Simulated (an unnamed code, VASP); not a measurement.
## One calculation of BaTa3O2, two programs

File INCAR:

```
ALGO = Normal ; EDIFF = 1E-6
EDIFFG = -0.04 ; ENCUT = 600
GGA = PE ; IBRION = 2
ISIF = 3 ; ISMEAR = 0
LASPH = T ; LCHARG = F
LREAL = F ; LWAVE = F
NELM = 60 ; NSW = 90
PREC = Accurate ; SIGMA = 0.1
```

File KPOINTS:

```
k-points
0
Gamma
  4 4 4
```

File POSCAR:

```
BaTa3O2
1.0
    4.5877796950      0.0000000000      0.0000000000
    0.0000000000      4.5877796950      0.0000000000
    0.0000000000      0.0000000000      5.1793992932
Ba Ta O
1 3 2
Direct
    0.0000000000      0.0000000000      0.0000000000
    0.5000000000      0.5000000000      0.0000000000
    0.0000000000      0.5000000000      0.5229161197
    0.5000000000      0.0000000000      0.4770838803
    0.0000000000      0.5000000000      0.8998627786
    0.5000000000      0.0000000000      0.1001372214
```

Input for the unnamed code:

```yaml
crystal:
  lattice:
    - [4.587779695, 0.0, 0.0]
    - [0.0, 4.587779695, 0.0]
    - [0.0, 0.0, 5.1793992932]
  atoms:
    - { symbol: Ba, position: [0.0, 0.0, 0.0] }
    - { symbol: Ta, position: [0.5, 0.5, 0.0] }
    - { symbol: Ta, position: [0.0, 0.5, 0.5229161197] }
    - { symbol: Ta, position: [0.5, 0.0, 0.4770838803] }
    - { symbol: O, position: [0.0, 0.5, 0.8998627786] }
    - { symbol: O, position: [0.5, 0.0, 0.1001372214] }
basis:
  ecutwfc: 420
kpoints:
  mp_grid: { grid: [4, 4, 4] }
hamiltonian:
  xc: pbe
scf:
  occupations: { method: gaussian, width: 0.1 }
  lower_state_search: "off"
output:
  forces: true
  stress: true
  eigenvalues: true
relax:
  adjacent_minimum: "off"
  f_tol: 0.04
  max_steps: 70
  cell: { stress_tol: 0.4 }
```

Change from the starting cell: species swapped into the Hf2CuSb3 type (P-4m2, No. 115).

Alike in both runs: task relaxation of cell and atoms; functional PBE; k mesh 4 × 4 × 4; occupations gaussian, width 0.1 eV; no spin polarisation.

```csv
,VASP,unnamed code
version,VASP 6.6.1,unnamed code
potentials or method,"VASP PAW PBE potentials, release 64 (Ba_sv, Ta_pv, O)","scalar-relativistic, plane waves, PAW"
plane-wave cutoff (eV),600,420
valence electrons in the cell,55,61
```

|  | VASP | unnamed code | unnamed code less VASP |
| --- | --- | --- | --- |
| gap on the k mesh at the Fermi level, each at its own relaxed structure (eV) | none | none | - |
| relaxed volume (Å³/atom) | 18.65 | 18.31 | -0.339 |
| relaxed length of the cell vector where the two differ most in proportion (Å) | 4.634 | 4.593 | -0.0414 |

A gap of «none» marks a metal or a gap that the smearing closes. VASP's potentials hold 55 valence electrons a cell and the unnamed code's 61, so a difference there can come from the potentials and not from the codes.

Neither program's run includes spin-orbit coupling.

Time and hardware:

- unnamed code: 97 s of wall time on 1 thread of an Intel Xeon at 2.5 GHz (Skylake/Cascade Lake), started by `dft run input.yaml --threads 1 --pin off --max-ram 2560MiB --backend cpu --events-out ev --progress --plain --runs-dir out`.

Each run was timed once on a host shared with other jobs, which can slow it. The unnamed code's time covers its whole relaxation, of 4 steps. The unnamed code was a development build. These times show the scale of the cost.
